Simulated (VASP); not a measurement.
Runs of VASP 6.6.1 on Pd. The structure is that of space group Fm-3m (No. 225), or close to it. The cells are those of the table. 

```csv
cell,k mesh,gap on the mesh (eV),pressure (GPa)
"a = 2.855 Å, angles 60.0°, 1 atom",18 × 18 × 18,none,(a)
"a = 2.832, b = 2.853, c = 2.849 Å, angles 59.6, 60.6, 60.2°, 1 atom",16 × 16 × 16,none,-9.0
"a = 2.832 Å, angles 60.0°, 1 atom",18 × 18 × 18,none,(b)
"a = 2.784 Å, angles 60.0°, 1 atom",18 × 18 × 18,none,0.4
"a = 2.698, b = 2.698, c = 2.708 Å, angles 59.6, 59.8, 60.1°, 1 atom",16 × 16 × 16,none,21.4
```

Alike in all rows: task single point; level PBE; potentials or basis VASP PAW PBE potentials, release 64 (Pd); no spin polarisation; cutoff (eV) 520; smearing gaussian 0.1 eV.

Fill in the values left out.

(a) -10.0; (b) -7.3.

Caveats: the cell stands under tension (at least some runs); the cell stands under pressure (at least some runs).

A k mesh can miss the band edges, and the runs leave out spin-orbit coupling on Pd.

A gap of «none» marks levels without a gap at the run's occupations.

Timing: 5 timed runs behind this (PBE single point) needed 9.4 to 98 s of wall time each (median 10 s), on one MPI rank of Intel Xeon 6975P-C (Granite Rapids). Launch command: `mpirun -np 1 vasp_std > vasp.out`. The hosts were shared with other jobs.
